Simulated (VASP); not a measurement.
Write the native input for VASP 6.6.1 that does the following.

```yaml
Task: single point
Functional: r2SCAN
Dispersion: D3(BJ)
Potentials_or_basis: VASP PAW PBE potentials, release 64 (H, La)
Cutoff: 520 eV
k_mesh: 8 × 8 × 8
Occupations: gaussian, width 0.05 eV
Spin: no spin polarisation
Dipole_correction: no
Further_INCAR_settings: ALGO = Normal; EDIFF = 1e-06; NBANDS = 15
```

LaH3:

```
H La
1.0
    -1.92597    1.92597    2.76797
     1.92597   -1.92597    2.76797
     1.92597    1.92597   -2.76797
H La
3 1
Direct
  0.75000 0.25000 0.50000
  0.25000 0.75000 0.50000
  0.50000 0.50000 0.00000
  0.00000 0.00000 0.00000
```

This cell differs from its parent crystal: volume scaled by 0.96.

These files were run (other wordings do the same):

POSCAR

```
LaH3
1.0
   -1.9259655264      1.9259655264      2.7679727917
    1.9259655264     -1.9259655264      2.7679727917
    1.9259655264      1.9259655264     -2.7679727917
H La
3 1
Direct
    0.7500000000      0.2500000000      0.5000000000
    0.2500000000      0.7500000000      0.5000000000
    0.5000000000      0.5000000000      0.0000000000
    0.0000000000      0.0000000000      0.0000000000
```

INCAR.step1

```
SYSTEM = LaH3
PREC = Accurate
ENCUT = 520
ISMEAR = 0
SIGMA = 0.05
LREAL = .False.
LASPH = .True.
NELM = 80
NBANDS = 15
GGA = PE
ALGO = Normal
EDIFF = 1E-4
LWAVE = .True.
LCHARG = .False.
```

INCAR.step2

```
SYSTEM = LaH3
PREC = Accurate
ENCUT = 520
EDIFF = 1E-6
ISMEAR = 0
SIGMA = 0.05
LREAL = .False.
LASPH = .True.
NELM = 80
ALGO = Normal
ISIF = 2
LWAVE = .False.
LCHARG = .False.
METAGGA = R2SCAN
LMIXTAU = .True.
IVDW = 12
VDW_S6 = 1.0
VDW_S8 = 0.78981345
VDW_A1 = 0.49484001
VDW_A2 = 5.73083694
NBANDS = 15
ISTART = 1
```

KPOINTS

```
regular mesh
0
Gamma
  8 8 8
  0 0 0
```

Potentials or basis: VASP PAW PBE potentials, release 64 (H, La).

The run is started by

```sh
$ cat potpaw_PBE.64/H/POTCAR potpaw_PBE.64/La/POTCAR > POTCAR
$ cp INCAR.step1 INCAR
$ mpirun -np 1 vasp_std > vasp.out
$ cp INCAR.step2 INCAR
$ mpirun -np 1 vasp_std > vasp.out
```

Results of the run:

The pressure is 2.8 GPa. The dispersion energy per atom is -0.088 eV.

Caveat: three body term missing; the PAW data sets were made with another functional, which shifts forces and pressure a little; pairwise dispersion overbinds metals, which lowers pressure and volume.

Wall time 96 s on 1 thread of Intel(R) Xeon(R) 6975P-C (Granite Rapids), on a shared host, peak memory 0.21 GiB.
